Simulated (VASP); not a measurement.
# CaH6 (Im-3m) in VASP: vibrations by perturbation theory with PBE

Aim: the vibrations by perturbation theory of CaH6 with PBE.

All numbers are computed with VASP 6.6.1; they aren't measurements. Logs are shortened: lines on timing, memory, paths and dates and some standing lists are left out, and cuts for length are marked.

**1. The cell of the first run**

It takes space group Im-3m (No. 229, cubic). Conventional cell: a = 3.498 Å, b = 3.498 Å, c = 3.498 Å, α = 90.00°, β = 90.00°, γ = 90.00°. Within 2.6 Å of Ca (site symmetry m-3m) lie 24 H at 1.96 Å. H (site symmetry -4m2) has 6 H at 1.24 to 1.75 Å within 1.8 Å.

**2. Vibrations by perturbation theory, PBE**

INCAR reads:

```
SYSTEM = CaH6
PREC = Accurate
ENCUT = 500
EDIFF = 1E-8
ISMEAR = 1
SIGMA = 0.27211386000000004
LREAL = .False.
LASPH = .True.
NELM = 120
ALGO = Normal
ISIF = 2
LWAVE = .False.
LCHARG = .True.
GGA = PE
IBRION = 8
NSW = 1
GGA_COMPAT = .False.
```

KPOINTS reads:

```
regular mesh
0
Gamma
  8 8 8
  0 0 0
```

POSCAR reads:

```
CaH6
1.0
   -1.7487900000      1.7487900000      1.7487900000
    1.7487900000     -1.7487900000      1.7487900000
    1.7487900000      1.7487900000     -1.7487900000
Ca H
1 6
Direct
    0.0000000000      0.0000000000      0.0000000000
    0.5000000000      0.2500000000      0.7500000000
    0.5000000000      0.7500000000      0.2500000000
    0.2500000000      0.7500000000      0.5000000000
    0.7500000000      0.2500000000      0.5000000000
    0.7500000000      0.5000000000      0.2500000000
    0.2500000000      0.5000000000      0.7500000000
```

Potentials or basis: VASP PAW PBE potentials, release 64 (Ca_sv, H).

On the command line:

```
$ cat potpaw_PBE.64/Ca_sv/POTCAR potpaw_PBE.64/H/POTCAR > POTCAR
$ mpirun -np 1 vasp_std > vasp.out
```

OUTCAR:

```text
SYSTEM = CaH6
   PREC = Accurate
   ENCUT = 500
   EDIFF = 1E-8
   ISMEAR = 1
   LREAL = .False.
   LASPH = .True.
   NELM = 120
   ISIF = 2
   GGA = PE
   IBRION = 8
   NSW = 1

 ion  position               nearest neighbor table
   1  0.000  0.000  0.000-   5 1.96   4 1.96   2 1.96   7 1.96   2 1.96   3 1.96   4 1.96   5 1.96
                             6 1.96   7 1.96   4 1.96   5 1.96   6 1.96   7 1.96   5 1.96   6 1.96
   2  0.500  0.250  0.750-   1 1.96   1 1.96   1 1.96   1 1.96
   3  0.500  0.750  0.250-   1 1.96   1 1.96   1 1.96   1 1.96
   4  0.250  0.750  0.500-   1 1.96   1 1.96   1 1.96   1 1.96
   5  0.750  0.250  0.500-   1 1.96   1 1.96   1 1.96   1 1.96
   6  0.750  0.500  0.250-   1 1.96   1 1.96   1 1.96   1 1.96
   7  0.250  0.500  0.750-   1 1.96   1 1.96   1 1.96   1 1.96

  LATTYP: Found a body centered cubic cell.
 ALAT       =     3.4975800000
[... 642 lines left out ...]
  2X     2.833942    0.000000   -0.000000   -7.334054    0.000000   -0.000000    4.201175    0.000000    0.000000    0.074734    0.000000    0.852917    0.074734   -0.000000   -0.852917    0.074734    0.852917   -0.000000    0.074734   -0.852917   -0.000000
  2Y     0.000000    4.874394    0.000000    0.000000   -6.745016   -0.000000   -0.000000   -0.352595   -0.000000   -0.000000    1.035686   -0.000000    0.000000    1.035686    0.000000   -0.409451    0.075923    0.000000    0.409451    0.075923   -0.000000
  2Z    -0.000000   -0.000000    4.874394   -0.000000    0.000000   -6.745016    0.000000   -0.000000   -0.352595   -0.409451    0.000000    0.075923    0.409451   -0.000000    0.075923   -0.000000   -0.000000    1.035686    0.000000    0.000000    1.035686
  3X     2.833942    0.000000   -0.000000    4.201175    0.000000    0.000000   -7.334054    0.000000   -0.000000    0.074734   -0.000000   -0.852917    0.074734    0.000000    0.852917    0.074734   -0.852917   -0.000000    0.074734    0.852917   -0.000000
  3Y     0.000000    4.874394    0.000000   -0.000000   -0.352595   -0.000000    0.000000   -6.745016   -0.000000    0.000000    1.035686    0.000000   -0.000000    1.035686   -0.000000    0.409451    0.075923   -0.000000   -0.409451    0.075923    0.000000
  3Z    -0.000000   -0.000000    4.874394    0.000000   -0.000000   -0.352595   -0.000000    0.000000   -6.745016    0.409451   -0.000000    0.075923   -0.409451    0.000000    0.075923    0.000000    0.000000    1.035686   -0.000000   -0.000000    1.035686
  4X     4.874394   -0.000000   -0.000000    0.075923   -0.000000   -0.409451    0.075923   -0.000000    0.409451   -6.745016   -0.000000   -0.000000   -0.352595    0.000000   -0.000000    1.035686   -0.000000   -0.000000    1.035686    0.000000   -0.000000
  4Y    -0.000000    4.874394   -0.000000    0.000000    1.035686   -0.000000    0.000000    1.035686    0.000000   -0.000000   -6.745016   -0.000000    0.000000   -0.352595    0.000000   -0.000000    0.075923   -0.409451   -0.000000    0.075923    0.409451
  4Z    -0.000000    0.000000    2.833942    0.852917    0.000000    0.074734   -0.852917   -0.000000    0.074734   -0.000000    0.000000   -7.334054    0.000000    0.000000    4.201175    0.000000    0.852917    0.074734   -0.000000   -0.852917    0.074734
  5X     4.874394   -0.000000   -0.000000    0.075923   -0.000000    0.409451    0.075923   -0.000000   -0.409451   -0.352595    0.000000   -0.000000   -6.745016   -0.000000   -0.000000    1.035686    0.000000   -0.000000    1.035686   -0.000000   -0.000000
  5Y    -0.000000    4.874394   -0.000000    0.000000    1.035686    0.000000    0.000000    1.035686   -0.000000    0.000000   -0.352595    0.000000   -0.000000   -6.745016   -0.000000   -0.000000    0.075923    0.409451   -0.000000    0.075923   -0.409451
  5Z    -0.000000    0.000000    2.833942   -0.852917   -0.000000    0.074734    0.852917    0.000000    0.074734    0.000000    0.000000    4.201175   -0.000000    0.000000   -7.334054   -0.000000   -0.852917    0.074734    0.000000    0.852917    0.074734
  6X     4.874394    0.000000    0.000000    0.075923   -0.409451    0.000000    0.075923    0.409451   -0.000000    1.035686    0.000000   -0.000000    1.035686    0.000000    0.000000   -6.745016    0.000000   -0.000000   -0.352595   -0.000000   -0.000000
  6Y     0.000000    2.833942    0.000000    0.852917    0.074734   -0.000000   -0.852917    0.074734    0.000000    0.000000    0.074734    0.852917   -0.000000    0.074734   -0.852917    0.000000   -7.334054    0.000000    0.000000    4.201175    0.000000
  6Z    -0.000000   -0.000000    4.874394    0.000000    0.000000    1.035686    0.000000    0.000000    1.035686    0.000000   -0.409451    0.075923   -0.000000    0.409451    0.075923    0.000000    0.000000   -6.745016   -0.000000    0.000000   -0.352595
  7X     4.874394    0.000000    0.000000    0.075923    0.409451   -0.000000    0.075923   -0.409451    0.000000    1.035686    0.000000    0.000000    1.035686    0.000000   -0.000000   -0.352595   -0.000000   -0.000000   -6.745016    0.000000   -0.000000
  7Y     0.000000    2.833942    0.000000   -0.852917    0.074734    0.000000    0.852917    0.074734   -0.000000   -0.000000    0.074734   -0.852917    0.000000    0.074734    0.852917    0.000000    4.201175    0.000000    0.000000   -7.334054    0.000000
  7Z    -0.000000   -0.000000    4.874394    0.000000    0.000000    1.035686    0.000000    0.000000    1.035686   -0.000000    0.409451    0.075923    0.000000   -0.409451    0.075923   -0.000000    0.000000   -0.352595    0.000000    0.000000   -6.745016

 Eigenvectors and eigenvalues of the dynamical matrix
 ----------------------------------------------------

   1 f  =   56.886883 THz   357.430825 2PiTHz 1897.542152 cm-1   235.265137 meV
             X         Y         Z           dx          dy          dz
      0.000000  0.000000  0.000000    -0.000000    0.000000   -0.000000
      0.874395  1.748790  0.000000    -0.150384   -0.000000    0.000000
      0.874395 -0.000000  1.748790     0.150384    0.000000    0.000000
      1.748790 -0.000000  0.874395    -0.000000   -0.000000   -0.407549
     -0.000000  1.748790  0.874395    -0.000000   -0.000000    0.407549
     -0.000000  0.874395  1.748790     0.000000    0.557932    0.000000
      1.748790  0.874395  0.000000     0.000000   -0.557932   -0.000000
[... 191 lines left out ...]
  21 f/i=    0.009661 THz     0.060699 2PiTHz    0.322241 cm-1     0.039953 meV
             X         Y         Z           dx          dy          dz
      0.000000  0.000000  0.000000    -0.170815   -0.916953   -0.000142
      0.874395  1.748790  0.000000    -0.026950   -0.144741   -0.000022
      0.874395 -0.000000  1.748790    -0.026950   -0.144741   -0.000022
      1.748790 -0.000000  0.874395    -0.026963   -0.144741   -0.000022
     -0.000000  1.748790  0.874395    -0.026963   -0.144741   -0.000022
     -0.000000  0.874395  1.748790    -0.026963   -0.144670   -0.000022
      1.748790  0.874395  0.000000    -0.026963   -0.144670   -0.000022

--------------------------------------------------------------------------------------------------------

 ELASTIC MODULI CONTR FROM IONIC RELAXATION (kBar)
 Direction    XX          YY          ZZ          XY          YZ          ZX
 --------------------------------------------------------------------------------
 XX        -584.5109    292.2554    292.2554     -0.0000      0.0000     -0.0000
 YY         292.2554   -584.5109    292.2554      0.0000     -0.0000     -0.0000
 ZZ         292.2554    292.2554   -584.5109      0.0000     -0.0000      0.0000
 XY          -0.0000      0.0000      0.0000   -708.4693      0.0000      0.0000
 YZ           0.0000     -0.0000     -0.0000      0.0000   -708.4693     -0.0000
 ZX          -0.0000      0.0000      0.0000      0.0000     -0.0000   -708.4693
 --------------------------------------------------------------------------------
```

Wall time 4.6 min (1 thread of Intel Xeon 8481C, shared host); peak memory 0.22 GiB.

Results:

* Highest phonon frequency at Γ: 1898 cm⁻¹

Phonon frequencies in cm⁻¹ (negative: imaginary):
```csv
q point,frequencies
"(0.000, 0.000, 0.000)",0 0 0 944 944 944 1224 1224 1224 1231 1231 1231 1400 1400 1400 1486 1579 1579 1579 1898 1898
```

Caveat: the cell stands under pressure or tension, which shifts response properties.
